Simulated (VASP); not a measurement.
Set up this calculation in VASP 6.6.1, as the native input.

| Property | Result |
| --- | --- |
| Task | relaxation of cell and atoms |
| Functional | PBE |
| Potentials or basis | VASP PAW PBE potentials, release 64 (Cs_sv, Sm_3), 4f in core |
| Cutoff | 500 eV |
| k mesh | 6 × 6 × 4 |
| Occupations | gaussian, width 0.1 eV |
| Spin | no spin polarisation |
| Dipole correction | no |
| Further INCAR settings | ALGO = Normal; EDIFF = 1e-07; IBRION = 2; EDIFFG = -0.01; NSW = 100; ISIF = 3 |

The structure of CsSm3 lies in POSCAR:

```
CsSm3
1.0
    5.7669325400      0.0000000000      0.0000000000
   -2.8834662700      4.9943100800      0.0000000000
    0.0000000000      0.0000000000     10.2887702500
Cs Sm
2 6
Direct
    0.3333333300      0.6666666700      0.2500000000
    0.6666666700      0.3333333300      0.7500000000
    0.0000000000      0.0000000000      0.2500000000
    0.0000000000      0.0000000000      0.7500000000
    0.3333333300      0.6666666700      0.5852149700
    0.6666666700      0.3333333300      0.0852149700
    0.6666666700      0.3333333300      0.4147850300
    0.3333333300      0.6666666700      0.9147850300
```

The cell was generated, and may not be a known phase.

These files were run (other wordings do the same):

INCAR

```
SYSTEM = CsSm3
PREC = Accurate
ENCUT = 500
EDIFF = 1E-7
ISMEAR = 0
SIGMA = 0.1
LREAL = .FALSE.
LASPH = .TRUE.
NELM = 200
ALGO = Normal
ISIF = 3
LWAVE = .FALSE.
LCHARG = .FALSE.
GGA = PE
IBRION = 2
NSW = 100
EDIFFG = -0.01
GGA_COMPAT = .FALSE.
NELMIN = 4
LMAXMIX = 6
```

KPOINTS

```
regular mesh
0
G
  6 6 4
  0 0 0
```

Potentials or basis: VASP PAW PBE potentials, release 64 (Cs_sv, Sm_3), 4f in core.

The run is started by

```console
$ cat potpaw_PBE.64/Cs_sv/POTCAR potpaw_PBE.64/Sm_3/POTCAR > POTCAR
$ mpirun -np 1 vasp_std > vasp.out
```

It gave:

```yaml
Relaxed_volume: 38.95 Å³/atom
Relaxed_cell: a = 5.986 Å, b = 5.986 Å, c = 10.040 Å, α = 90.00°, β = 90.00°, γ = 120.00°
Space_group_after_relaxing_to_0.1_Å: P6_3/mmc (No. 194)
Energy_gained_by_relaxing: 18.9 meV/atom
Ionic_steps: 6
Pressure_after_relaxing: 0.0 GPa
Largest_force_after_relaxing: 0.009 eV/Å
Band_gap_on_the_k_mesh: zero (bands 42 and 43 overlap by 0.21 eV)
```

Caveat: spin-orbit coupling is left out, which moves the levels of the heavy elements; the 4f electrons are frozen in the core, so they carry no moment and show no levels.

It took 15 min on 1 thread of AMD EPYC 9R45 96-Core Processor (Zen 5), on a shared host, peak memory 0.52 GiB.
